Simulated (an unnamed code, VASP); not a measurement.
**Ge2Sb3O: VASP beside the unnamed code**

```
Ge Sb O
1.0
    -2.69007    2.69007    5.18986
     2.69007   -2.69007    5.18986
     2.69007    2.69007   -5.18986
Ge Sb O
2 3 1
Direct
  0.17039 0.17039 0.00000
  0.82961 0.82961 0.00000
  0.75000 0.25000 0.50000
  0.25000 0.75000 0.50000
  0.50000 0.50000 0.00000
  0.00000 0.00000 0.00000
```

Alike in both runs: functional PBE; k mesh 4 × 4 × 4; occupations gaussian, width 0.1 eV; no spin polarisation.

The unnamed code relaxed the structure, and its values are those at the end. VASP's run is a single point on that final structure, the one shown.

|  | VASP | unnamed code |
| --- | --- | --- |
| version | VASP 6.6.1 | unnamed code |
| potentials or method | VASP PAW PBE potentials, release 64 (Ge_d, Sb, O) | scalar-relativistic, plane waves, PAW |
| plane-wave cutoff (eV) | 520 | 420 |
| valence electrons in the cell | 49 | 79 |

|  | VASP | unnamed code | unnamed code less VASP |
| --- | --- | --- | --- |
| gap on the k mesh at the Fermi level (eV) | none | none | - |
| pressure (GPa) | 0.0 | 0.1 | +0.12 |
| rms of the force components (eV/Å) | 0.006 | 0.003 | -0.0034 |

A gap of «none» marks a metal or a gap that the smearing closes. With one functional, cell and mesh, what is left measures potentials, basis and numerics. VASP's potentials hold 49 valence electrons a cell and the unnamed code's 79, so a difference there can come from the potentials and not from the codes.

The k mesh is coarse, so the values compare programs but aren't converged. Neither program's run includes spin-orbit coupling.

Time and hardware:

- unnamed code: 194 s of wall time on 1 thread of an Intel Xeon at 2.5 GHz (Skylake/Cascade Lake), started by `dft run input.yaml --threads 1 --pin off --max-ram 2560MiB --backend cpu --events-out ev --progress --plain --runs-dir out`.

Each time is that of a single run on a host shared with other jobs, which can slow it. The unnamed code's time covers its whole relaxation, of 15 steps. The unnamed code was a development build. These times show the scale of the cost.
